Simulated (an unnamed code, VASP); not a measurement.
## Two plane-wave programs on TiO2

```xyz
9
Lattice="2.9683 0.0000 0.0000 0.0002 4.7076 0.0000 1.4836 0.2424 7.0835" Properties=species:S:1:pos:R:3 pbc="T T T"
Ti    0.0111    0.0020    0.0050
Ti    1.4933    2.3377    2.2452
Ti    2.9797    2.6161    4.8486
O     1.4969    0.9041    0.9105
O     2.9795    1.5111    3.2009
O     1.4967    1.6498    5.7110
O     2.9804    3.3042    1.3825
O     1.4963    3.4427    3.8925
O     2.9811    4.0496    6.1826
```

Alike in both runs: functional r2SCAN; k mesh 9 × 6 × 4; occupations fermi-dirac, width 0.05 eV; no spin polarisation.

|  | VASP | unnamed code |
| --- | --- | --- |
| version | VASP 6.6.1 | unnamed code |
| potentials or method | VASP PAW PBE potentials, release 64 (Ti_sv, O) | unnamed-code PAW |
| plane-wave cutoff (eV) | 520 | 500 |
| valence electrons in the cell | 72 | 72 |
| task | single point | band structure |

|  | VASP | unnamed code | unnamed code less VASP |
| --- | --- | --- | --- |
| gap on the k mesh at the Fermi level (eV) | 2.63 | 2.62 | -0.016 |
| least direct gap on the mesh (eV) | 2.69 | 2.68 | -0.015 |
| pressure (GPa) | 0.1 | -1.2 | -1.25 |
| traceless stress, the component that is largest in VASP (GPa) | 0.10 | -0.28 | -0.377 |
| rms of the force components (eV/Å) | 0.016 | 0.047 | +0.0312 |

VASP's potentials were made for PBE, not for r2SCAN. Atom by atom the forces differ by 0.032 eV/Å (rms over components).

How long it took:

|  | VASP | unnamed code |
| --- | --- | --- |
| wall time | not given | 71 s |
| run on | 1 core | 4 threads |
| processor | AMD EPYC 9R45 (Zen 5) | Arm Neoverse V1 |
| launch command | `mpirun -np 1 vasp_std > vasp.out` | `dft run input.yaml --threads 4 --pin off --max-ram 11264MiB --backend cpu --events-out ev --progress --plain --runs-dir out` |

Each time is that of a single run on a host shared with other jobs, which can slow it. A run may also have computed things that aren't shown. The unnamed code was a development build.
